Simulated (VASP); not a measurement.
# Br (P6/mmm) in VASP: single point with PBE

Aim: the single point of Br with PBE.

Program: VASP 6.6.1. These are calculated values, not measurements. Logs are shortened: lines on timing, memory, paths and dates and some standing lists are left out, and cuts for length are marked.

**1. The cell of the first run**

It takes space group P6/mmm (No. 191, hexagonal). The conventional cell has a = 3.376 Å, b = 3.376 Å, c = 2.500 Å, α = 90.00°, β = 90.00°, γ = 120.00°. Within 3.4 Å of Br (site symmetry 6/mmm) lie 8 Br at 2.50 to 3.38 Å.

**2. Single point, PBE**

The input, INCAR:

```
SYSTEM = Br
PREC = Accurate
ENCUT = 500
EDIFF = 1E-6
ISMEAR = -1
SIGMA = 0.08
LREAL = .FALSE.
LASPH = .TRUE.
NELM = 120
ALGO = Normal
ISIF = 2
LWAVE = .FALSE.
LCHARG = .TRUE.
GGA = PE
LELF = .TRUE.
LVHAR = .TRUE.
NBANDS = 10
GGA_COMPAT = .FALSE.
```

The input, KPOINTS:

```
Automatic mesh
0
G
  15 15 13
  0 0 0
```

The input, POSCAR:

```
Br
1.0
    3.3763757223      0.0000000000      0.0000000000
   -1.6881878612      2.9240271482      0.0000000000
    0.0000000000      0.0000000000      2.4995757575
Br
1
Direct
    0.0000000000      0.0000000000      0.0000000000
```

Potentials or basis: VASP PAW PBE potentials, release 64 (Br).

Started as:

```bash
$ cat potpaw_PBE.64/Br/POTCAR > POTCAR
$ mpirun -np 1 vasp_std > vasp.out
```

OUTCAR:

```text
SYSTEM = Br
   PREC = Accurate
   ENCUT = 500
   EDIFF = 1E-6
   ISMEAR = -1
   LREAL = .FALSE.
   LASPH = .TRUE.
   NELM = 120
   ISIF = 2
   GGA = PE

 ion  position               nearest neighbor table
   1  0.000  0.000  0.000-

  LATTYP: Found a hexagonal cell.
 ALAT       =     3.3763757223
 C/A-ratio  =     0.7403132717

  Lattice vectors:

 A1 = (   3.3763757223,   0.0000000000,   0.0000000000)
 A2 = (  -1.6881878612,   2.9240271482,   0.0000000000)
 A3 = (   0.0000000000,   0.0000000000,   2.4995757575)

Analysis of symmetry for initial positions (statically):
=====================================================================
 Subroutine PRICEL returns:
 Original cell was already a primitive cell.

 Routine SETGRP: Setting up the symmetry group for a
 hexagonal supercell.

 Subroutine GETGRP returns: Found 24 space group operations
 (whereof 24 operations were pure point group operations)
 out of a pool of 24 trial point group operations.

The static configuration has the point symmetry D_6h.

Analysis of symmetry for dynamics (positions and initial velocities):
=====================================================================
 Subroutine PRICEL returns:
 Original cell was already a primitive cell.

 Routine SETGRP: Setting up the symmetry group for a
 hexagonal supercell.

 Subroutine GETGRP returns: Found 24 space group operations
 (whereof 24 operations were pure point group operations)
 out of a pool of 24 trial point group operations.

The dynamic configuration has the point symmetry D_6h.

 Subroutine INISYM returns: Found 24 space group operations
 (whereof 24 operations are pure point group operations),
 and found     1 'primitive' translations

----------------------------------------------------------------------------------------

                                     Primitive cell

  volume of cell :      24.6773

  direct lattice vectors                    reciprocal lattice vectors
     3.376375722  0.000000000  0.000000000     0.296175569  0.170997044  0.000000000
    -1.688187861  2.924027148  0.000000000     0.000000000  0.341994089  0.000000000
     0.000000000  0.000000000  2.499575758     0.000000000  0.000000000  0.400067890

  length of vectors
     3.376375722  3.376375722  2.499575758     0.341994089  0.341994089  0.400067890

  position of ions in fractional coordinates (direct lattice)
     0.000000000  0.000000000  0.000000000

  ion indices of the primitive-cell ions
   primitive index   ion index
                 1           1

----------------------------------------------------------------------------------------

 KPOINTS: Automatic mesh

Automatic generation of k-mesh.
 Grid dimensions read from file:
 generate k-points for:   15   15   13

 Generating k-lattice:

  Cartesian coordinates                     Fractional coordinates (reciprocal lattice)
     0.019745038  0.011399803  0.000000000     0.066666667  0.000000000  0.000000000
     0.000000000  0.022799606  0.000000000     0.000000000  0.066666667  0.000000000
     0.000000000  0.000000000  0.030774453     0.000000000  0.000000000  0.076923077

  Length of vectors
     0.022799606  0.022799606  0.030774453

  Shift w.r.t. Gamma in fractional coordinates (k-lattice)
     0.000000000  0.000000000  0.000000000

 Subroutine IBZKPT returns following result:
 ===========================================

 Found    189 irreducible k-points:

 Following reciprocal coordinates:
            Coordinates               Weight
  0.000000  0.000000  0.000000      1.000000
  0.066667  0.000000  0.000000      6.000000
  0.133333  0.000000  0.000000      6.000000
  0.200000  0.000000  0.000000      6.000000
  0.266667  0.000000  0.000000      6.000000
  0.333333  0.000000  0.000000      6.000000
[... 16 lines left out ...]
  0.333333  0.200000  0.000000     12.000000
  0.400000  0.200000  0.000000      6.000000
 [... further k-points ...]
   k-points           NKPTS =    189   k-points in BZ     NKDIM =    189   number of bands    NBANDS=     10
   number of dos      NEDOS =    301   number of ions     NIONS =      1
   total plane-waves  NPLWV =  14112
   dimension x,y,z NGX =    28 NGY =   28 NGZ =   18
   dimension x,y,z NGXF=    56 NGYF=   56 NGZF=   36
   ions per type =               1
   NGX,Y,Z   is equivalent  to a cutoff of  13.79, 13.79, 11.97 a.u.
   NGXF,Y,Z  is equivalent  to a cutoff of  27.57, 27.57, 23.94 a.u.
 SYSTEM =  Br
   PREC   = accura    normal or accurate (medium, high low for compatibility)
   ISTART =      0    job   : 0-new  1-cont  2-samecut
   ICHARG =      2    charge: 1-file 2-atom 10-const
   ISPIN  =      1    spin polarized calculation?
   LNONCOLLINEAR =      F non collinear calculations
   LSORBIT =      F    spin-orbit coupling
   LASPH  =      T    aspherical Exc in radial PAW
   ENCUT  =  500.0 eV  36.75 Ry    6.06 a.u.   6.16  6.16  4.56*2*pi/ulx,y,z
   NELM   =    120;   NELMIN=  2; NELMDL= -5     # of ELM steps
   EDIFF  = 0.1E-05   stopping-criterion for ELM
   LREAL  =      F    real-space projection
   EDIFFG = 0.1E-04   stopping-criterion for IOM
   NSW    =      0    number of steps for IOM
   IBRION =     -1    ionic relax: 0-MD 1-quasi-New 2-CG
   NFREE  =      0    steps in history (QN), initial steepest desc. (CG)
   ISIF   =      2    stress and relaxation
   ISYM   =      2    0-nonsym 1-usesym 2-fastsym
   POTIM  = 0.5000    time-step for ionic-motion
   TEBEG  =    0.0;   TEEND  =   0.0 temperature during run
   PSTRESS=    0.0 pullay stress
   NELECT =       7.0000    total number of electrons
   NUPDOWN=      -1.0000    fix difference up-down
   EMIN   =  10.00;   EMAX   =-10.00  energy-range for DOS
   EFERMI =   0.00;   METHOD = LEGACY
   ISMEAR =    -1;   SIGMA  =   0.08  broadening in eV -4-tet -1-fermi 0-gaus
   EFERMI_NEDOS =   21; number of points for ismear=-14 and -15
   IALGO  =     38    algorithm
   IMIX   =      4    mixing-type and parameters
     AMIX     =   0.40;   BMIX     =  1.00
     AMIX_MAG =   1.60;   BMIX_MAG =  1.00
  volume/ion in A,a.u.               =      24.68       166.53
  Fermi-wavevector in a.u.,A,eV,Ry     =   1.075659  2.032701 15.742521  1.157043
  Thomas-Fermi vector in A             =   2.211522
   LORBIT       =      0    0 simple, 1 ext, 2 COOP (PROOUT), +10 PAW based schemes
   GGA     = PE    functional components
   LHFCALC =     F    Hartree Fock is set to
   AEXX    =    0.0000 exact exchange contribution
   IVDW    =     0    specifies the selected vdW correction
   LEPSILON=     F    determine dielectric tensor
   LRPA    =     F    only Hartree local field effects (RPA)
 non-spin polarized calculation
  energy-cutoff  :      500.00
  volume of cell :       24.68
 maximum number of plane-waves:       639
 NGX is ok and might be reduce to    28

 number of electron       7.0000001 magnetization

 Free energy of the ion-electron system (eV)
  ---------------------------------------------------
  ext. energy  EPLUGINS =         0.00000000
  ---------------------------------------------------
  free energy    TOTEN  =        -1.36458517 eV

  energy without entropy =       -1.35422516  energy(sigma->0) =       -1.35940516

 E-fermi :   2.8643     XC(G=0):  -9.4043

 val. band max:        2.8465066847   @ k =   0.4667   0.0000   0.4615
 cond. band min:       2.8779690060   @ k =   0.2000   0.1333   0.4615
 fundamental gap:      0.0314623214
 Fermi energy:         2.8643190218

 k-point     1 :       0.0000    0.0000    0.0000
  band No.  band energies     occupation
      1     -14.2522      2.00000
      2       1.3968      2.00000
      3       1.3968      2.00000
      4       6.6417      0.00000
      5       8.4980      0.00000
      6      13.4028      0.00000
      7      13.4028      0.00000
      8      14.9287      0.00000
      9      17.5719      0.00000
     10      26.7366      0.00000

 k-point     2 :       0.0667    0.0000    0.0000
  band No.  band energies     occupation
      1     -14.2209      2.00000
      2       1.1216      2.00000
      3       1.3467      2.00000
      4       6.6602      0.00000
      5       8.8167      0.00000
      6      13.0414      0.00000
      7      13.5934      0.00000
      8      14.9735      0.00000
      9      18.2088      0.00000
     10      26.3063      0.00000

 k-point     3 :       0.1333    0.0000    0.0000
  band No.  band energies     occupation
      1     -14.1305      2.00000
      2       0.4381      2.00000
      3       1.2097      2.00000
      4       6.7131      0.00000
      5       9.5471      0.00000
      6      12.4496      0.00000
      7      14.1508      0.00000
      8      15.1051      0.00000
      9      19.7086      0.00000
     10      25.4254      0.00000

 k-point     4 :       0.2000    0.0000    0.0000
  band No.  band energies     occupation
      1     -13.9919      2.00000
      2      -0.4101      2.00000
      3       1.0192      2.00000
      4       6.7926      0.00000
      5      10.0145      0.00000
      6      12.4698      0.00000
      7      15.0384      0.00000
      8      15.3148      0.00000
      9      21.6496      0.00000
     10      24.5007      0.00000
[... 222 lines left out ...]
 k-point    22 :       0.2667    0.2000    0.0000
  band No.  band energies     occupation
      1     -13.4783      2.00000
      2      -2.1313      2.00000
      3      -0.4384      2.00000
      4       7.0705      0.00000
      5      11.4303      0.00000
      6      13.4810      0.00000
      7      16.0660      0.00000
      8      20.4724      0.00000
      9      22.8904      0.00000
     10      23.3713      0.00000

 k-point    23 :       0.3333    0.2000    0.0000
  band No.  band energies     occupation
      1     -13.3839      2.00000
      2      -2.3554      2.00000
      3      -0.7037      2.00000
      4       7.1187      0.00000
      5      11.2782      0.00000
      6      14.7504      0.00000
      7      16.1415      0.00000
      8      20.8857      0.00000
      9      22.5720      0.00000
     10      22.7148      0.00000

 k-point    24 :       0.4000    0.2000    0.0000
  band No.  band energies     occupation
      1     -13.3497      2.00000
      2      -2.4338      2.00000
      3      -0.7956      2.00000
      4       7.1359      0.00000
      5      11.2218      0.00000
      6      15.5126      0.00000
      7      16.0187      0.00000
      8      20.4048      0.00000
      9      22.6559      0.00000
     10      22.8107      0.00000

 [... further k-points ...]
[... 5 lines left out ...]
  --------------------------------------------------------------------------------------
  -------------------------------------------------------------------------------------
  Total        1.4797490      1.4797490      1.4849667     -0.0000000     -0.0000000      0.0000000
  in kB       96.0727383     96.0727383     96.4114974     -0.0000000     -0.0000000      0.0000000
  external PRESSURE =      96.1856580 kB  Pullay stress =       0.0000000 kB

 VOLUME and BASIS-vectors are now :
 -----------------------------------------------------------------------------
  energy-cutoff  :      500.00
  volume of cell :       24.68
      direct lattice vectors                 reciprocal lattice vectors
     3.376375722  0.000000000  0.000000000     0.296175569  0.170997044  0.000000000
    -1.688187861  2.924027148  0.000000000     0.000000000  0.341994089  0.000000000
     0.000000000  0.000000000  2.499575758     0.000000000  0.000000000  0.400067890

 POSITION                                       TOTAL-FORCE (eV/Angst)
 -----------------------------------------------------------------------------------
      0.00000      0.00000      0.00000         0.000000      0.000000      0.000000
 -----------------------------------------------------------------------------------
    total drift:                                0.000000     -0.000000      0.000000

  FREE ENERGIE OF THE ION-ELECTRON SYSTEM (eV)
  ---------------------------------------------------
  free  energy   TOTEN  =        -1.3645851681 eV

  energy  without entropy=       -1.3542251590  energy(sigma->0) =       -1.35940516
```

Wall time 16 s (1 thread of Intel Xeon 8481C, shared host); peak memory 0.16 GiB.

What came out:

| Item | Value |
| --- | --- |
| Free energy | -1.3646 eV |
| Pressure | 9.6 GPa |
| Band gap on the k mesh | zero (an odd number of electrons rules out a gap without spin polarisation) |

Caveat: the cell stands under pressure; an odd number of electrons without spin polarisation forces a metal; a magnetic or distorted state may lie lower.

The gap in the log of VASP goes by the Fermi energy; the results here count the filled bands.